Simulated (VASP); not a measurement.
# InO in VASP: a series of runs

InO is run at these levels: PBEsol, r2SCAN; tasks: single point.

Everything below comes from runs of VASP 6.6.1. Logs are shortened: lines on timing, memory, paths and dates and some standing lists are left out, and cuts for length are marked.

## Step 1: The cell of the first run

The cell holds a slab with vacuum, 4 atoms: a = 3.529 Å, b = 3.529 Å, c = 14.796 Å, α = 90.00°, β = 90.00°, γ = 120.00°.

## Step 2: Single point, PBEsol (strained and its atoms moved)

The input, INCAR:

```
PREC = Accurate ; ENCUT = 520
EDIFF = 1E-6 ; ISMEAR = 0
SIGMA = 0.05 ; LREAL = False
LASPH = True ; NELM = 100
ALGO = Normal ; ISIF = 2
LWAVE = False ; LCHARG = False
GGA = PS ; NBANDS = 27
```

The input, KPOINTS:

```
Automatic mesh
0
Gamma
  12 12 4
```

The input, POSCAR:

```
InO
1.0
    3.5293515520      0.0000000000      0.0000000000
   -1.7646757760      3.0565081029      0.0000000000
    0.0000000000      0.0000000000     14.7963458030
In O
2 2
Direct
    0.6666666700      0.3333333300      0.5773675413
    0.6666666700      0.3333333300      0.4226324587
    0.0000000000      0.0000000000      0.6355771157
    0.0000000000      0.0000000000      0.3644228843
```

Potentials or basis: VASP PAW PBE potentials, release 64 (In_d, O).

The run is started by

```console
> cat potpaw_PBE.64/In_d/POTCAR potpaw_PBE.64/O/POTCAR > POTCAR
> mpirun -np 1 vasp_std > vasp.out
```

OUTCAR:

```text
PREC = Accurate
   ENCUT = 520
   EDIFF = 1E-6
   ISMEAR = 0
   LREAL = False
   LASPH = True
   NELM = 100
   ISIF = 2
   GGA = PS

 ion  position               nearest neighbor table
   1  0.667  0.333  0.577-   3 2.21   3 2.21   3 2.21   2 2.29
   2  0.667  0.333  0.423-   4 2.21   4 2.21   4 2.21   1 2.29
   3  0.000  0.000  0.636-   1 2.21   1 2.21   1 2.21
   4  0.000  0.000  0.364-   2 2.21   2 2.21   2 2.21

  LATTYP: Found a hexagonal cell.
 ALAT       =     3.5293515520
 C/A-ratio  =     4.1923695005

  Lattice vectors:

 A1 = (   3.5293515520,   0.0000000000,   0.0000000000)
 A2 = (  -1.7646757760,   3.0565081029,   0.0000000000)
 A3 = (   0.0000000000,   0.0000000000,  14.7963458030)

Analysis of symmetry for initial positions (statically):
=====================================================================
 Subroutine PRICEL returns:
 Original cell was already a primitive cell.

 Routine SETGRP: Setting up the symmetry group for a
 hexagonal supercell.

 Subroutine GETGRP returns: Found 12 space group operations
 (whereof 12 operations were pure point group operations)
 out of a pool of 24 trial point group operations.

The static configuration has the point symmetry D_3h.

Analysis of symmetry for dynamics (positions and initial velocities):
=====================================================================
 Subroutine PRICEL returns:
 Original cell was already a primitive cell.

 Routine SETGRP: Setting up the symmetry group for a
 hexagonal supercell.

 Subroutine GETGRP returns: Found 12 space group operations
 (whereof 12 operations were pure point group operations)
 out of a pool of 24 trial point group operations.

The dynamic configuration has the point symmetry D_3h.

 Subroutine INISYM returns: Found 12 space group operations
 (whereof 12 operations are pure point group operations),
 and found     1 'primitive' translations

----------------------------------------------------------------------------------------

                                     Primitive cell

  volume of cell :     159.6155

  direct lattice vectors                    reciprocal lattice vectors
     3.529351552  0.000000000  0.000000000     0.283338167  0.163585367  0.000000000
    -1.764675776  3.056508103  0.000000000     0.000000000  0.327170734  0.000000000
     0.000000000  0.000000000 14.796345803     0.000000000  0.000000000  0.067584254

  length of vectors
     3.529351552  3.529351552 14.796345803     0.327170734  0.327170734  0.067584254

  position of ions in fractional coordinates (direct lattice)
     0.666666670  0.333333330  0.577367541
     0.666666670  0.333333330  0.422632459
     0.000000000  0.000000000  0.635577116
     0.000000000  0.000000000  0.364422884

  ion indices of the primitive-cell ions
   primitive index   ion index
                 1           1
                 2           2
                 3           3
                 4           4

----------------------------------------------------------------------------------------

 KPOINTS: Automatic mesh

Automatic generation of k-mesh.
 Grid dimensions read from file:
 generate k-points for:   12   12    4

 Generating k-lattice:

  Cartesian coordinates                     Fractional coordinates (reciprocal lattice)
     0.023611514  0.013632114  0.000000000     0.083333333  0.000000000  0.000000000
     0.000000000  0.027264228  0.000000000     0.000000000  0.083333333  0.000000000
     0.000000000  0.000000000  0.016896064     0.000000000  0.000000000  0.250000000

  Length of vectors
     0.027264228  0.027264228  0.016896064

  Shift w.r.t. Gamma in fractional coordinates (k-lattice)
     0.000000000  0.000000000  0.000000000

 Subroutine IBZKPT returns following result:
 ===========================================

 Found     57 irreducible k-points:

 Following reciprocal coordinates:
            Coordinates               Weight
  0.000000  0.000000  0.000000      1.000000
  0.083333 -0.000000  0.000000      6.000000
  0.166667 -0.000000  0.000000      6.000000
  0.250000 -0.000000  0.000000      6.000000
  0.333333 -0.000000  0.000000      6.000000
  0.416667 -0.000000  0.000000      6.000000
[... 16 lines left out ...]
  0.250000 -0.000000  0.250000     12.000000
  0.333333 -0.000000  0.250000     12.000000
 [... further k-points ...]
   k-points           NKPTS =     57   k-points in BZ     NKDIM =     57   number of bands    NBANDS=     27
   number of dos      NEDOS =    301   number of ions     NIONS =      4
   total plane-waves  NPLWV =  87808
   dimension x,y,z NGX =    28 NGY =   28 NGZ =  112
   dimension x,y,z NGXF=    56 NGYF=   56 NGZF=  224
   ions per type =               2   2
   NGX,Y,Z   is equivalent  to a cutoff of  13.19, 13.19, 12.58 a.u.
   NGXF,Y,Z  is equivalent  to a cutoff of  26.38, 26.38, 25.17 a.u.
 SYSTEM =  unknown system
   PREC   = accura    normal or accurate (medium, high low for compatibility)
   ISTART =      0    job   : 0-new  1-cont  2-samecut
   ICHARG =      2    charge: 1-file 2-atom 10-const
   ISPIN  =      1    spin polarized calculation?
   LNONCOLLINEAR =      F non collinear calculations
   LSORBIT =      F    spin-orbit coupling
   LASPH  =      T    aspherical Exc in radial PAW
   ENCUT  =  520.0 eV  38.22 Ry    6.18 a.u.   6.56  6.56 27.51*2*pi/ulx,y,z
   NELM   =    100;   NELMIN=  2; NELMDL= -5     # of ELM steps
   EDIFF  = 0.1E-05   stopping-criterion for ELM
   LREAL  =      F    real-space projection
   EDIFFG = 0.1E-04   stopping-criterion for IOM
   NSW    =      0    number of steps for IOM
   IBRION =     -1    ionic relax: 0-MD 1-quasi-New 2-CG
   NFREE  =      0    steps in history (QN), initial steepest desc. (CG)
   ISIF   =      2    stress and relaxation
   ISYM   =      2    0-nonsym 1-usesym 2-fastsym
   POTIM  = 0.5000    time-step for ionic-motion
   TEBEG  =    0.0;   TEEND  =   0.0 temperature during run
   PSTRESS=    0.0 pullay stress
   NELECT =      38.0000    total number of electrons
   NUPDOWN=      -1.0000    fix difference up-down
   EMIN   =  10.00;   EMAX   =-10.00  energy-range for DOS
   EFERMI =   0.00;   METHOD = LEGACY
   ISMEAR =     0;   SIGMA  =   0.05  broadening in eV -4-tet -1-fermi 0-gaus
   EFERMI_NEDOS =   21; number of points for ismear=-14 and -15
   IALGO  =     38    algorithm
   IMIX   =      4    mixing-type and parameters
     AMIX     =   0.40;   BMIX     =  1.00
     AMIX_MAG =   1.60;   BMIX_MAG =  1.00
  volume/ion in A,a.u.               =      39.90       269.28
  Fermi-wavevector in a.u.,A,eV,Ry     =   1.014638  1.917387 14.007061  1.029490
  Thomas-Fermi vector in A             =   2.147877
   LORBIT       =      0    0 simple, 1 ext, 2 COOP (PROOUT), +10 PAW based schemes
   GGA     = PS    functional components
   LHFCALC =     F    Hartree Fock is set to
   AEXX    =    0.0000 exact exchange contribution
   IVDW    =     0    specifies the selected vdW correction
   LEPSILON=     F    determine dielectric tensor
   LRPA    =     F    only Hartree local field effects (RPA)
 non-spin polarized calculation
 Gauss-broadening in eV      SIGMA  =   0.05
  energy-cutoff  :      520.00
  volume of cell :      159.62
 maximum number of plane-waves:      4387
 NGX is ok and might be reduce to    28

 number of electron      38.0000009 magnetization

 Free energy of the ion-electron system (eV)
  ---------------------------------------------------
  ext. energy  EPLUGINS =         0.00000000
  ---------------------------------------------------
  free energy    TOTEN  =       -19.31808667 eV

  energy without entropy =      -19.31808667  energy(sigma->0) =      -19.31808667

 E-fermi :  -1.8601     XC(G=0):  -5.0014

 val. band max:       -2.1098450909   @ k =   0.2500  -0.0000   0.5000
 cond. band min:      -1.1536512961   @ k =   0.0000   0.0000   0.5000
 fundamental gap:      0.9561937948
 Fermi energy:        -1.8601027821

 k-point     1 :       0.0000    0.0000    0.0000
  band No.  band energies     occupation
      1     -18.9496      2.00000
      2     -18.8769      2.00000
      3     -16.7501      2.00000
      4     -16.0407      2.00000
      5     -16.0407      2.00000
      6     -15.6328      2.00000
[... 19 lines left out ...]
     26       7.0876      0.00000
     27       7.9625      0.00000

 k-point     2 :       0.0833   -0.0000    0.0000
  band No.  band energies     occupation
      1     -18.9419      2.00000
      2     -18.8718      2.00000
      3     -16.7542      2.00000
      4     -16.0433      2.00000
      5     -16.0334      2.00000
      6     -15.6160      2.00000
[... 19 lines left out ...]
     26       7.1726      0.00000
     27       7.9620      0.00000

 k-point     3 :       0.1667   -0.0000    0.0000
  band No.  band energies     occupation
      1     -18.9236      2.00000
      2     -18.8596      2.00000
      3     -16.7631      2.00000
      4     -16.0506      2.00000
      5     -16.0216      2.00000
      6     -15.5693      2.00000
[... 19 lines left out ...]
     26       7.3181      0.00000
     27       7.3972      0.00000

 k-point     4 :       0.2500   -0.0000    0.0000
  band No.  band energies     occupation
      1     -18.9044      2.00000
      2     -18.8464      2.00000
      3     -16.7704      2.00000
      4     -16.0610      2.00000
      5     -16.0213      2.00000
      6     -15.5037      2.00000
[... 19 lines left out ...]
     26       6.3189      0.00000
     27       7.5648      0.00000
[... 516 lines left out ...]
      4     -16.0506      2.00000
      5     -16.0216      2.00000
      6     -15.5693      2.00000
[... 19 lines left out ...]
     26       7.0558      0.00000
     27       7.4522      0.00000

 k-point    23 :       0.2500   -0.0000    0.2500
  band No.  band energies     occupation
      1     -18.9044      2.00000
      2     -18.8464      2.00000
      3     -16.7704      2.00000
      4     -16.0610      2.00000
      5     -16.0213      2.00000
      6     -15.5037      2.00000
[... 19 lines left out ...]
     26       6.3156      0.00000
     27       7.4872      0.00000

 k-point    24 :       0.3333   -0.0000    0.2500
  band No.  band energies     occupation
      1     -18.8918      2.00000
      2     -18.8368      2.00000
      3     -16.7730      2.00000
      4     -16.0717      2.00000
      5     -16.0329      2.00000
      6     -15.4362      2.00000
[... 19 lines left out ...]
     26       6.7080      0.00000
     27       7.5108      0.00000

 [... further k-points ...]

------------------------ aborting loop because EDIFF is reached ----------------------------------------

  FORCE on cell =-STRESS in cart. coord.  units (eV):
  Direction    XX          YY          ZZ          XY          YZ          ZX
  --------------------------------------------------------------------------------------
  -------------------------------------------------------------------------------------
  Total       -5.2668717     -5.2668717     13.0357172      0.0000000      0.0000000     -0.0000000
  in kB      -52.8674515    -52.8674515    130.8490485      0.0000000      0.0000000     -0.0000000
  external PRESSURE =       8.3713818 kB  Pullay stress =       0.0000000 kB

 VOLUME and BASIS-vectors are now :
 -----------------------------------------------------------------------------
  energy-cutoff  :      520.00
  volume of cell :      159.62
      direct lattice vectors                 reciprocal lattice vectors
     3.529351552  0.000000000  0.000000000     0.283338167  0.163585367  0.000000000
    -1.764675776  3.056508103  0.000000000     0.000000000  0.327170734  0.000000000
     0.000000000  0.000000000 14.796345803     0.000000000  0.000000000  0.067584254

 POSITION                                       TOTAL-FORCE (eV/Angst)
 -----------------------------------------------------------------------------------
      1.76468      1.01884      8.54293         0.000000     -0.000000      7.312696
      1.76468      1.01884      6.25342         0.000000      0.000000     -7.312696
      0.00000      0.00000      9.40422        -0.000000      0.000000     -0.906496
      0.00000      0.00000      5.39213        -0.000000      0.000000      0.906496
 -----------------------------------------------------------------------------------
    total drift:                               -0.000013      0.000007      0.000000

  FREE ENERGIE OF THE ION-ELECTRON SYSTEM (eV)
  ---------------------------------------------------
  free  energy   TOTEN  =       -19.3180866656 eV

  energy  without entropy=      -19.3180866656  energy(sigma->0) =      -19.31808667
```

It took 2.4 min on 1 thread of Intel Xeon 6975P-C (Granite Rapids), shared host; peak memory 0.4 GiB.

What came out:

```yaml
Free_energy: -19.3181 eV
Largest_force: 7.313 eV/Å
Band_gap_on_the_k_mesh: 0.96 eV (least direct gap 1.24 eV)
```

Forces in eV/Å, atoms in the order of the input:
```
In   0.000  0.000  7.313
In   0.000  0.000 -7.313
O    0.000  0.000 -0.906
O    0.000  0.000  0.906
```

Levels at points of the mesh, in eV from the valence-band top:
| k point | band 15 | band 16 | band 17 | band 18 | band 19 | band 20 | band 21 | band 22 | band 23 | band 24 |
| --- | --- | --- | --- | --- | --- | --- | --- | --- | --- | --- |
| (0.00, 0.00, 0.00) | -1.30 | -1.30 | -1.19 | -1.19 | -0.28 | 0.96 | 3.86 | 6.91 | 7.24 | 8.04 |
| (0.50, 0.00, 0.00) | -2.63 | -2.16 | -1.86 | -1.29 | -0.48 | 2.10 | 4.68 | 6.36 | 7.11 | 7.11 |
| (0.00, 0.00, 0.50) | -1.30 | -1.30 | -1.19 | -1.19 | -0.28 | 0.96 | 3.86 | 6.78 | 7.51 | 8.04 |
| (0.50, 0.00, 0.50) | -2.63 | -2.16 | -1.86 | -1.29 | -0.48 | 2.10 | 4.68 | 6.36 | 7.11 | 7.11 |

Caveat: the cell differs from its parent crystal (strained and its atoms moved); there is no dipole correction, which matters where the two faces differ; the PAW data sets were made with another functional, which shifts forces and pressure a little; spin-orbit coupling is left out, which moves the levels of the heavy elements.

## Step 3: Single point, PBEsol (strained and its atoms moved)

The input, INCAR:

```
PREC = Accurate
ENCUT = 520
EDIFF = 1E-7
ISMEAR = 0
SIGMA = 0.05
LREAL = False
LASPH = True
NELM = 100
ALGO = Normal
ISIF = 2
LWAVE = False
LCHARG = False
GGA = PS
NBANDS = 27
```

The input, KPOINTS:

```
regular mesh
0
Gamma
  12 12 4
```

The input, POSCAR:

```
InO
1.0
    3.5378474419      0.0000000000      0.0000000000
   -1.7689237210      3.0638657594      0.0000000000
    0.0000000000      0.0000000000     17.2169684690
In O
2 2
Direct
    0.6666666700      0.3333333300      0.5818654145
    0.6666666700      0.3333333300      0.4181345855
    0.0000000000      0.0000000000      0.6504499840
    0.0000000000      0.0000000000      0.3495500160
```

Potentials or basis: VASP PAW PBE potentials, release 64 (In_d, O).

The run is started by

```console
> cat potpaw_PBE.64/In_d/POTCAR potpaw_PBE.64/O/POTCAR > POTCAR
> mpirun -np 1 vasp_std > vasp.out
```

Wall time 3 min (1 thread of Intel Xeon 6975P-C (Granite Rapids), shared host); peak memory 0.44 GiB.

The run converged. Its results:

```
Free energy            : -19.1129 eV
Largest force          : 3.176 eV/Å
Band gap on the k mesh : 1.13 eV (least direct gap 1.20 eV)
```

Forces in eV/Å, atoms in the order of the input:
```
In   0.000  0.000  3.123
In   0.000  0.000 -3.123
O    0.000  0.000 -3.176
O    0.000  0.000  3.176
```

Levels at points of the mesh, in eV from the valence-band top:
| k point | band 16 | band 17 | band 18 | band 19 | band 20 | band 21 | band 22 | band 23 |
| --- | --- | --- | --- | --- | --- | --- | --- | --- |
| (0.00, 0.00, 0.00) | -0.32 | -0.30 | -0.30 | -0.08 | 1.13 | 3.66 | 7.29 | 8.22 |
| (0.50, 0.00, 0.00) | -1.07 | -0.87 | -0.79 | -0.39 | 1.97 | 3.36 | 4.65 | 7.03 |
| (0.00, 0.00, 0.50) | -0.32 | -0.30 | -0.30 | -0.08 | 1.13 | 3.66 | 7.28 | 8.47 |
| (0.50, 0.00, 0.50) | -1.07 | -0.87 | -0.79 | -0.39 | 1.97 | 3.36 | 4.65 | 7.03 |

Caveat: the cell differs from its parent crystal (strained and its atoms moved); there is no dipole correction, which matters where the two faces differ; the PAW data sets were made with another functional, which shifts forces and pressure a little; spin-orbit coupling is left out, which moves the levels of the heavy elements.

(Continued in part 2 of 2.)
